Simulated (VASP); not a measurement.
A run of VASP 6.6.1 is set up as follows.

INCAR

```
SYSTEM = Y2Al3N5
ALGO = Normal
EDIFF = 1E-7
ENCUT = 520
GGA = PE
ISIF = 2
ISMEAR = 0
LASPH = .True.
LCHARG = .False.
LREAL = .False.
LWAVE = .False.
NBANDS = 39
NELM = 60
PREC = Accurate
SIGMA = 0.1
```

The input KPOINTS:

```
k-points
0
Gamma
  8 8 8
  0 0 0
```

POSCAR

```
Y2Al3N5
1.0
   -1.6404378002      1.6404378002     10.7373359731
    1.6404378002     -1.6404378002     10.7373359731
    1.6404378002      1.6404378002    -10.7373359731
Y Al N
2 3 5
Direct
    0.8102175812      0.8102175812      0.0000000000
    0.1897824188      0.1897824188      0.0000000000
    0.4109530757      0.4109530757      0.0000000000
    0.0000000000      0.0000000000      0.0000000000
    0.5890469243      0.5890469243      0.0000000000
    0.9133293522      0.9133293522      0.0000000000
    0.5000000000      0.5000000000      0.0000000000
    0.0866706478      0.0866706478      0.0000000000
    0.6870124044      0.6870124044      0.0000000000
    0.3129875956      0.3129875956      0.0000000000
```

Potentials or basis: VASP PAW PBE potentials, release 64 (Y_sv, Al, N).

Command:

```sh
$ cat potpaw_PBE.64/Y_sv/POTCAR potpaw_PBE.64/Al/POTCAR potpaw_PBE.64/N/POTCAR > POTCAR
$ mpirun -np 1 vasp_std > vasp.out
```

Task: Estimate the band gap on the k mesh.

Result: 0.39 eV.

Task: Estimate the largest force.

Result: 0.037 eV/Å.

Forces on the atoms (eV/Å):
```
Y    0.000  0.000  0.037
Y    0.000  0.000 -0.037
Al   0.000  0.000 -0.006
Al   0.000  0.000  0.000
Al   0.000  0.000  0.006
N    0.000  0.000 -0.007
N    0.000  0.000  0.000
N    0.000  0.000  0.007
N    0.000  0.000  0.011
N    0.000  0.000 -0.011
```

Caveat: semilocal functionals underestimate gaps, and a narrow one can read as zero. A k mesh can miss the band edges.

Time and hardware: the PBE single point behind this (10 atoms in its input) took 29 min on one MPI rank of Intel Xeon 6975P-C (Granite Rapids). The host was shared, so the time is rough.
